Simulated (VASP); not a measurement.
A run of VASP 6.6.1 is set up as follows.

The input INCAR:

```
SYSTEM = SnO2
ALGO = Normal
EDIFF = 1E-6
ENCUT = 600
GGA_COMPAT = .False.
ISIF = 2
ISMEAR = 0
LASPH = .True.
LCHARG = .True.
LELF = .True.
LREAL = .False.
LVHAR = .True.
LWAVE = .False.
NBANDS = 35
NELM = 120
PREC = Accurate
SIGMA = 0.01
```

The input KPOINTS:

```
k-points
0
Gamma
  8 8 3
  0 0 0
```

Contents of POSCAR:

```
SnO2
1.0
    3.2305800000      0.0000000000      0.0000000000
   -1.6152900000      2.7977643490      0.0000000000
    0.0000000000      0.0000000000     10.7905600000
Sn O
2 4
Direct
    0.0000000000      0.0000000000      0.5000000000
    0.0000000000      0.0000000000      0.0000000000
    0.6666666667      0.3333333333      0.4058600000
    0.3333333333      0.6666666667      0.5941400000
    0.3333333333      0.6666666667      0.9058600000
    0.6666666667      0.3333333333      0.0941400000
```

Potentials or basis: VASP PAW LDA potentials, release 64 (Sn_d, O).

Run with:

```console
$ cat potpaw_LDA.64/Sn_d/POTCAR potpaw_LDA.64/O/POTCAR > POTCAR
$ mpirun -np 1 vasp_std > vasp.out
```

(1) What does it give for the band gap on the k mesh?

(2) Estimate the largest force.

(3) Estimate the pressure.

Results:

(1) 1.95 eV (least direct gap 2.38 eV).

(2) 0.639 eV/Å.

(3) -7.3 GPa.

Caveat: the cell stands under tension; spin-orbit coupling is left out, which moves the levels of the heavy elements.

Timing: the LDA single point behind this (6 atoms in its input) took 2.6 min of wall time on one MPI rank of Intel Xeon 8259CL. The host was shared with other jobs.
